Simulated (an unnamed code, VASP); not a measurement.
**Two plane-wave programs on Ag**

```xyz
2
Lattice="2.9300 0.0000 0.0000 -1.4650 2.5375 0.0000 0.0000 0.0000 4.7900" Properties=species:S:1:pos:R:3 pbc="T T T"
Ag   -0.3000    1.9916    1.1975
Ag    1.4650    0.8458    3.5925
```

Alike in both runs: task single point; functional PBEsol; k mesh 18 × 18 × 10; occupations gaussian, width 0.15 eV; no spin polarisation.

|  | VASP | unnamed code |
| --- | --- | --- |
| version | VASP 6.6.1 | unnamed code |
| potentials or method | VASP PAW PBE potentials, release 64 (Ag) | scalar-relativistic, plane waves, PAW |
| plane-wave cutoff (eV) | 520 | 420 |
| valence electrons in the cell | 22 | 38 |

|  | VASP | unnamed code | unnamed code less VASP |
| --- | --- | --- | --- |
| gap on the k mesh at the Fermi level (eV) | none | none | - |
| pressure (GPa) | -5.6 | -5.4 | +0.21 |
| traceless stress, the component that is largest in VASP (GPa) | -2.08 | -2.10 | -0.019 |
| rms of the force components (eV/Å) | 0.132 | 0.133 | +0.0011 |

VASP's potentials were made for PBE, not for PBEsol. Atom by atom the forces differ by 0.001 eV/Å (rms over components). A gap of «none» marks a metal or a gap that the smearing closes. VASP's potentials hold 22 valence electrons a cell and the unnamed code's 38, so a difference there can come from the potentials and not from the codes.

Run times:

- unnamed code: 16 s of wall time on 1 thread of an Intel Xeon 6975P-C (Granite Rapids), started by `dft run input.yaml --threads 1 --pin off --max-ram 2560MiB --backend cpu --events-out ev --progress --plain --runs-dir out`.

Each time is that of a single run on a host shared with other jobs, which can slow it. A time includes anything else that the run computed. The unnamed code was a development build.
